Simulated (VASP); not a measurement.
# AlCd2O (P4/mmm) in VASP: notebook

The runs below take AlCd2O through single point, relaxation of cell and atoms, with PBE.

Everything below comes from runs of VASP 6.6.1. Logs are shortened: lines on timing, memory, paths and dates and some standing lists are left out, and cuts for length are marked.

## Step 1: The cell of the first run

It takes space group P4/mmm (No. 123, tetragonal). The conventional cell has a = 3.770 Å, b = 3.770 Å, c = 5.304 Å, α = 90.00°, β = 90.00°, γ = 90.00°. Al (site symmetry 4/mmm) has 2 Cd at 2.65 Å and 4 O at 2.67 Å within 3.5 Å. Cd (site symmetry 4/mmm) has 2 O at 2.65 Å and 4 Cd at 2.67 Å within 3.5 Å. Within 3.5 Å of Cd (site symmetry 4/mmm) lie 2 Al at 2.65 Å and 4 Cd at 2.67 Å. Within 3.5 Å of O (site symmetry 4/mmm) lie 2 Cd at 2.65 Å and 4 Al at 2.67 Å.

The cell was generated, and may not be a known phase.

## Step 2: Single point, PBE

INCAR

```
SYSTEM = AlCd2O
PREC = Accurate ; ENCUT = 520
EDIFF = 1E-7 ; ISMEAR = 0
SIGMA = 0.1 ; LREAL = .False.
LASPH = .True. ; NELM = 80
ALGO = Normal ; ISIF = 2
LWAVE = .False. ; LCHARG = .False.
GGA = PE ; NBANDS = 24
```

KPOINTS

```
Automatic mesh
0
Gamma
  6 6 4
  0 0 0
```

POSCAR

```
AlCd2O
1.0
    3.7698461489      0.0000000000      0.0000000000
    0.0000000000      3.7698461489      0.0000000000
    0.0000000000      0.0000000000      5.3037068024
Al Cd O
1 2 1
Direct
    0.0000000000      0.0000000000      0.5000000000
    0.5000000000      0.5000000000      0.0000000000
    0.0000000000      0.0000000000      0.0000000000
    0.5000000000      0.5000000000      0.5000000000
```

Potentials or basis: VASP PAW PBE potentials, release 64 (Al, Cd, O).

Started as:

```bash
$ cat potpaw_PBE.64/Al/POTCAR potpaw_PBE.64/Cd/POTCAR potpaw_PBE.64/O/POTCAR > POTCAR
$ mpirun -np 1 vasp_std > vasp.out
```

OUTCAR:

```text
SYSTEM = AlCd2O
   PREC = Accurate
   ENCUT = 520
   EDIFF = 1E-7
   ISMEAR = 0
   LREAL = .False.
   LASPH = .True.
   NELM = 80
   ISIF = 2
   GGA = PE

 ion  position               nearest neighbor table
   1  0.000  0.000  0.500-   3 2.65   3 2.65   4 2.67   4 2.67   4 2.67   4 2.67
   2  0.500  0.500  0.000-   4 2.65   4 2.65   3 2.67   3 2.67   3 2.67   3 2.67
   3  0.000  0.000  0.000-   1 2.65   1 2.65   2 2.67   2 2.67   2 2.67   2 2.67
   4  0.500  0.500  0.500-   2 2.65   2 2.65   1 2.67   1 2.67   1 2.67   1 2.67

  LATTYP: Found a simple tetragonal cell.
 ALAT       =     3.7698461489
 C/A-ratio  =     1.4068761941

  Lattice vectors:

 A1 = (   3.7698461489,   0.0000000000,   0.0000000000)
 A2 = (   0.0000000000,   3.7698461489,   0.0000000000)
 A3 = (   0.0000000000,   0.0000000000,   5.3037068024)

Analysis of symmetry for initial positions (statically):
=====================================================================
 Subroutine PRICEL returns:
 Original cell was already a primitive cell.

 Routine SETGRP: Setting up the symmetry group for a
 simple tetragonal supercell.

 Subroutine GETGRP returns: Found 16 space group operations
 (whereof 16 operations were pure point group operations)
 out of a pool of 16 trial point group operations.

The static configuration has the point symmetry D_4h.

Analysis of symmetry for dynamics (positions and initial velocities):
=====================================================================
 Subroutine PRICEL returns:
 Original cell was already a primitive cell.

 Routine SETGRP: Setting up the symmetry group for a
 simple tetragonal supercell.

 Subroutine GETGRP returns: Found 16 space group operations
 (whereof 16 operations were pure point group operations)
 out of a pool of 16 trial point group operations.

The dynamic configuration has the point symmetry D_4h.

 Subroutine INISYM returns: Found 16 space group operations
 (whereof 16 operations are pure point group operations),
 and found     1 'primitive' translations

----------------------------------------------------------------------------------------

                                     Primitive cell

  volume of cell :      75.3749

  direct lattice vectors                    reciprocal lattice vectors
     3.769846149  0.000000000  0.000000000     0.265262815  0.000000000  0.000000000
     0.000000000  3.769846149  0.000000000     0.000000000  0.265262815  0.000000000
     0.000000000  0.000000000  5.303706802     0.000000000  0.000000000  0.188547376

  length of vectors
     3.769846149  3.769846149  5.303706802     0.265262815  0.265262815  0.188547376

  position of ions in fractional coordinates (direct lattice)
     0.000000000  0.000000000  0.500000000
     0.500000000  0.500000000  0.000000000
     0.000000000  0.000000000  0.000000000
     0.500000000  0.500000000  0.500000000

  ion indices of the primitive-cell ions
   primitive index   ion index
                 1           1
                 2           2
                 3           3
                 4           4

----------------------------------------------------------------------------------------

 KPOINTS: Automatic mesh

Automatic generation of k-mesh.
 Grid dimensions read from file:
 generate k-points for:    6    6    4

 Generating k-lattice:

  Cartesian coordinates                     Fractional coordinates (reciprocal lattice)
     0.044210469  0.000000000  0.000000000     0.166666667  0.000000000  0.000000000
     0.000000000  0.044210469  0.000000000     0.000000000  0.166666667  0.000000000
     0.000000000  0.000000000  0.047136844     0.000000000  0.000000000  0.250000000

  Length of vectors
     0.044210469  0.044210469  0.047136844

  Shift w.r.t. Gamma in fractional coordinates (k-lattice)
     0.000000000  0.000000000  0.000000000

 Subroutine IBZKPT returns following result:
 ===========================================

 Found     30 irreducible k-points:

 Following reciprocal coordinates:
            Coordinates               Weight
  0.000000  0.000000  0.000000      1.000000
  0.166667  0.000000  0.000000      4.000000
  0.333333  0.000000  0.000000      4.000000
  0.500000  0.000000  0.000000      2.000000
  0.166667  0.166667  0.000000      4.000000
  0.333333  0.166667  0.000000      8.000000
[... 16 lines left out ...]
  0.333333  0.000000  0.500000      4.000000
  0.500000  0.000000  0.500000      2.000000
 [... further k-points ...]
   k-points           NKPTS =     30   k-points in BZ     NKDIM =     30   number of bands    NBANDS=     24
   number of dos      NEDOS =    301   number of ions     NIONS =      4
   total plane-waves  NPLWV =  31360
   dimension x,y,z NGX =    28 NGY =   28 NGZ =   40
   dimension x,y,z NGXF=    56 NGYF=   56 NGZF=   80
   ions per type =               1   2   1
   NGX,Y,Z   is equivalent  to a cutoff of  12.35, 12.35, 12.54 a.u.
   NGXF,Y,Z  is equivalent  to a cutoff of  24.70, 24.70, 25.08 a.u.
 SYSTEM =  AlCd2O
   PREC   = accura    normal or accurate (medium, high low for compatibility)
   ISTART =      0    job   : 0-new  1-cont  2-samecut
   ICHARG =      2    charge: 1-file 2-atom 10-const
   ISPIN  =      1    spin polarized calculation?
   LNONCOLLINEAR =      F non collinear calculations
   LSORBIT =      F    spin-orbit coupling
   LASPH  =      T    aspherical Exc in radial PAW
   ENCUT  =  520.0 eV  38.22 Ry    6.18 a.u.   7.01  7.01  9.86*2*pi/ulx,y,z
   NELM   =     80;   NELMIN=  2; NELMDL= -5     # of ELM steps
   EDIFF  = 0.1E-06   stopping-criterion for ELM
   LREAL  =      F    real-space projection
   EDIFFG = 0.1E-05   stopping-criterion for IOM
   NSW    =      0    number of steps for IOM
   IBRION =     -1    ionic relax: 0-MD 1-quasi-New 2-CG
   NFREE  =      0    steps in history (QN), initial steepest desc. (CG)
   ISIF   =      2    stress and relaxation
   ISYM   =      2    0-nonsym 1-usesym 2-fastsym
   POTIM  = 0.5000    time-step for ionic-motion
   TEBEG  =    0.0;   TEEND  =   0.0 temperature during run
   PSTRESS=    0.0 pullay stress
   NELECT =      33.0000    total number of electrons
   NUPDOWN=      -1.0000    fix difference up-down
   EMIN   =  10.00;   EMAX   =-10.00  energy-range for DOS
   EFERMI =   0.00;   METHOD = LEGACY
   ISMEAR =     0;   SIGMA  =   0.10  broadening in eV -4-tet -1-fermi 0-gaus
   EFERMI_NEDOS =   21; number of points for ismear=-14 and -15
   IALGO  =     38    algorithm
   IMIX   =      4    mixing-type and parameters
     AMIX     =   0.40;   BMIX     =  1.00
     AMIX_MAG =   1.60;   BMIX_MAG =  1.00
  volume/ion in A,a.u.               =      18.84       127.16
  Fermi-wavevector in a.u.,A,eV,Ry     =   1.243094  2.349107 21.024840  1.545282
  Thomas-Fermi vector in A             =   2.377420
   LORBIT       =      0    0 simple, 1 ext, 2 COOP (PROOUT), +10 PAW based schemes
   GGA     = PE    functional components
   LHFCALC =     F    Hartree Fock is set to
   AEXX    =    0.0000 exact exchange contribution
   IVDW    =     0    specifies the selected vdW correction
   LEPSILON=     F    determine dielectric tensor
   LRPA    =     F    only Hartree local field effects (RPA)
 non-spin polarized calculation
 Gauss-broadening in eV      SIGMA  =   0.10
  energy-cutoff  :      520.00
  volume of cell :       75.37
 maximum number of plane-waves:      2072
   NGX = 15   NGY = 15   NGZ = 19

 number of electron      32.9999983 magnetization

 Free energy of the ion-electron system (eV)
  ---------------------------------------------------
  ext. energy  EPLUGINS =         0.00000000
  ---------------------------------------------------
  free energy    TOTEN  =        -9.91013357 eV

  energy without entropy =       -9.89559234  energy(sigma->0) =       -9.90286296

 E-fermi :   2.8358     XC(G=0): -10.2560

 val. band max:        2.8227001193   @ k =   0.5000   0.1667   0.0000
 cond. band min:       2.8769174010   @ k =   0.3333   0.0000   0.0000
 fundamental gap:      0.0542172818
 Fermi energy:         2.8358291161

 k-point     1 :       0.0000    0.0000    0.0000
  band No.  band energies     occupation
      1     -13.6379      2.00000
      2      -7.6311      2.00000
      3      -7.3214      2.00000
      4      -7.1539      2.00000
      5      -6.4522      2.00000
      6      -6.4522      2.00000
[... 16 lines left out ...]
     23      10.5556      0.00000
     24      11.3486      0.00000

 k-point     2 :       0.1667    0.0000    0.0000
  band No.  band energies     occupation
      1     -13.6095      2.00000
      2      -7.4775      2.00000
      3      -7.1685      2.00000
      4      -7.0182      2.00000
      5      -6.4369      2.00000
      6      -6.4037      2.00000
[... 16 lines left out ...]
     23      10.2916      0.00000
     24      11.5581      0.00000

 k-point     3 :       0.3333    0.0000    0.0000
  band No.  band energies     occupation
      1     -13.5511      2.00000
      2      -7.0355      2.00000
      3      -6.7932      2.00000
      4      -6.7242      2.00000
      5      -6.3936      2.00000
      6      -6.2878      2.00000
[... 16 lines left out ...]
     23      10.5954      0.00000
     24      13.4684      0.00000

 k-point     4 :       0.5000    0.0000    0.0000
  band No.  band energies     occupation
      1     -13.5213      2.00000
      2      -6.6523      2.00000
      3      -6.5068      2.00000
      4      -6.3611      2.00000
      5      -6.3308      2.00000
      6      -6.2131      2.00000
[... 16 lines left out ...]
     23      11.2384      0.00000
     24      12.5180      0.00000

 k-point     5 :       0.1667    0.1667    0.0000
  band No.  band energies     occupation
      1     -13.5829      2.00000
      2      -7.4316      2.00000
      3      -7.0228      2.00000
      4      -6.8396      2.00000
      5      -6.5117      2.00000
      6      -6.3042      2.00000
[... 16 lines left out ...]
     23      10.8551      0.00000
     24      11.5991      0.00000

 k-point     6 :       0.3333    0.1667    0.0000
  band No.  band energies     occupation
      1     -13.5289      2.00000
      2      -7.1887      2.00000
      3      -6.6570      2.00000
      4      -6.5859      2.00000
      5      -6.5213      2.00000
      6      -6.2982      2.00000
[... 16 lines left out ...]
     23      11.1319      0.00000
     24      11.1610      0.00000
[... 379 lines left out ...]
 k-point    21 :       0.0000    0.0000    0.5000
  band No.  band energies     occupation
      1     -13.5977      2.00000
      2      -7.6308      2.00000
      3      -7.3197      2.00000
      4      -7.1496      2.00000
      5      -6.4651      2.00000
      6      -6.4651      2.00000
[... 16 lines left out ...]
     23       9.4577      0.00000
     24      11.2778      0.00000

 k-point    22 :       0.1667    0.0000    0.5000
  band No.  band energies     occupation
      1     -13.5710      2.00000
      2      -7.4771      2.00000
      3      -7.1666      2.00000
      4      -7.0090      2.00000
      5      -6.4478      2.00000
      6      -6.4152      2.00000
[... 16 lines left out ...]
     23      10.3522      0.00000
     24      11.9366      0.00000

 k-point    23 :       0.3333    0.0000    0.5000
  band No.  band energies     occupation
      1     -13.5165      2.00000
      2      -7.0347      2.00000
      3      -6.7837      2.00000
      4      -6.6887      2.00000
      5      -6.3945      2.00000
      6      -6.2953      2.00000
[... 16 lines left out ...]
     23      11.4266      0.00000
     24      11.9208      0.00000

 k-point    24 :       0.5000    0.0000    0.5000
  band No.  band energies     occupation
      1     -13.4885      2.00000
      2      -6.5904      2.00000
      3      -6.5054      2.00000
      4      -6.3494      2.00000
      5      -6.2886      2.00000
      6      -6.2175      2.00000
[... 16 lines left out ...]
     23      10.5583      0.00000
     24      10.7347      0.00000

 [... further k-points ...]

------------------------ aborting loop because EDIFF is reached ----------------------------------------

  FORCE on cell =-STRESS in cart. coord.  units (eV):
  Direction    XX          YY          ZZ          XY          YZ          ZX
  --------------------------------------------------------------------------------------
  -------------------------------------------------------------------------------------
  Total        0.1691369      0.1691369      0.2553828      0.0000000      0.0000000      0.0000000
  in kB        3.5951934      3.5951934      5.4284450      0.0000000      0.0000000      0.0000000
  external PRESSURE =       4.2062773 kB  Pullay stress =       0.0000000 kB

 VOLUME and BASIS-vectors are now :
 -----------------------------------------------------------------------------
  energy-cutoff  :      520.00
  volume of cell :       75.37
      direct lattice vectors                 reciprocal lattice vectors
     3.769846149  0.000000000  0.000000000     0.265262815  0.000000000  0.000000000
     0.000000000  3.769846149  0.000000000     0.000000000  0.265262815  0.000000000
     0.000000000  0.000000000  5.303706802     0.000000000  0.000000000  0.188547376

 POSITION                                       TOTAL-FORCE (eV/Angst)
 -----------------------------------------------------------------------------------
      0.00000      0.00000      2.65185         0.000000      0.000000      0.000000
      1.88492      1.88492      0.00000         0.000000      0.000000      0.000000
      0.00000      0.00000      0.00000         0.000000      0.000000      0.000000
      1.88492      1.88492      2.65185         0.000000      0.000000      0.000000
 -----------------------------------------------------------------------------------
    total drift:                                0.000000      0.000000     -0.000000

  FREE ENERGIE OF THE ION-ELECTRON SYSTEM (eV)
  ---------------------------------------------------
  free  energy   TOTEN  =        -9.9101335714 eV

  energy  without entropy=       -9.8955923399  energy(sigma->0) =       -9.90286296
```

It took 36 s on 1 thread of Intel Xeon 6975P-C (Granite Rapids), shared host; peak memory 0.2 GiB.

Results:

- Free energy: -9.9101 eV
- Pressure: 0.4 GPa
- Band gap on the k mesh: zero (an odd number of electrons rules out a gap without spin polarisation)

Stress tensor (GPa, compression positive):
```
0.36 0.00 0.00
0.00 0.36 0.00
0.00 0.00 0.54
```

## Step 3: Relaxation of cell and atoms, PBE

This run uses another cell than the first one, of 11.01 Å³/atom.

INCAR

```
SYSTEM = AlCd2O
PREC = Accurate
ENCUT = 600
EDIFF = 1E-7
ISMEAR = 0
SIGMA = 0.1
LREAL = .False.
LASPH = .True.
NELM = 100
ALGO = Normal
ISIF = 3
LWAVE = .False.
LCHARG = .False.
GGA = PE
IBRION = 2
NSW = 90
EDIFFG = -0.04
```

KPOINTS is that of step 2.

POSCAR

```
AlCd2O
1.0
    3.4172261200      0.0000000000      0.0000000000
    0.0000000000      3.4172261200      0.0000000000
    0.0000000000      0.0000000000      3.7723051700
Al Cd O
1 2 1
Direct
    0.0000000000      0.0000000000      0.5000000000
    0.5000000000      0.5000000000      0.0000000000
    0.0000000000      0.0000000000      0.0000000000
    0.5000000000      0.5000000000      0.5000000000
```

Potentials or basis: VASP PAW PBE potentials, release 64 (Al, Cd, O).

Started as:

```bash
$ cat potpaw_PBE.64/Al/POTCAR potpaw_PBE.64/Cd/POTCAR potpaw_PBE.64/O/POTCAR > POTCAR
$ mpirun -np 1 vasp_std > vasp.out
```

It took 3 min on 1 thread of Intel Xeon 6975P-C (Granite Rapids), shared host; peak memory 0.19 GiB.

Results (log left out):

```
Free energy                           : -9.7395 eV
Relaxed volume                        : 18.54 Å³/atom
Relaxed cell                          : a = 3.802 Å, b = 3.802 Å, c = 5.130 Å, α = 90.00°, β = 90.00°, γ = 90.00°
Space group after relaxing (to 0.1 Å) : P4/mmm (No. 123)
Energy gained by relaxing             : 3095.9 meV/atom
Ionic steps                           : 9
Pressure after relaxing               : 0.1 GPa
Band gap on the k mesh                : zero (an odd number of electrons rules out a gap without spin polarisation)
```

Stress tensor (GPa, compression positive):
```
0.03 0.00 0.00
0.00 0.03 0.00
0.00 0.00 0.19
```

Step by step:
| step | energy change (eV) | largest force (eV/Å) | pressure (GPa) | volume (Å³) |
| --- | --- | --- | --- | --- |
| 1 | 0.0000 | 0.0000 | 168.39 | 44.05 |
| 2 | 1.2620 | 0.0000 | -40.51 | 154.73 |
| 3 | -11.8010 | 0.0000 | -9.88 | 87.48 |
| 4 | -12.1028 | 0.0000 | -7.31 | 82.78 |
| 5 | -12.3762 | 0.0000 | 1.51 | 72.71 |
| 6 | -12.3805 | 0.0000 | 0.13 | 73.86 |
| 7 | -12.3822 | 0.0000 | -0.16 | 74.21 |
| 8 | -12.3827 | 0.0000 | -0.43 | 74.55 |
| 9 | -12.3835 | 0.0000 | 0.08 | 74.15 |

Final structure:
```yaml
crystal:
  lattice:
    - [3.80180, 0.00000, 0.00000]
    - [0.00000, 3.80180, 0.00000]
    - [0.00000, 0.00000, 5.13016]
  atoms:
    - { symbol: Al, position: [0.00000, 0.00000, 0.50000] }
    - { symbol: Cd, position: [0.50000, 0.50000, 0.00000] }
    - { symbol: Cd, position: [0.00000, 0.00000, 0.00000] }
    - { symbol: O, position: [0.50000, 0.50000, 0.50000] }
```

Levels at points of the mesh, in eV from the Fermi level:
```
           k point  band 15  band 16  band 17  band 18  band 19  band 20
(0.00, 0.00, 0.00)    -2.19    -0.74     0.29     3.19     3.19     5.89
(0.50, 0.00, 0.00)    -2.05    -1.83    -0.18     2.22     3.00     4.23
(0.50, 0.50, 0.00)    -2.44    -0.30    -0.30     0.50     0.67     3.32
(0.00, 0.00, 0.50)    -1.98    -0.88     3.04     3.04     4.53     4.92
(0.50, 0.00, 0.50)    -1.74    -0.03     0.11     1.35     5.26     6.46
(0.50, 0.50, 0.50)    -2.63    -1.59    -1.35    -1.35     2.56     4.54
```

Caveat: the k points lie up to 0.31 Å⁻¹ apart in the final cell, too coarse for converged energies and pressures of a metal; the volume moved by over 15 % at a fixed basis, so the end points are rough.

The gap in the log of VASP goes by the Fermi energy; the results here count the filled bands.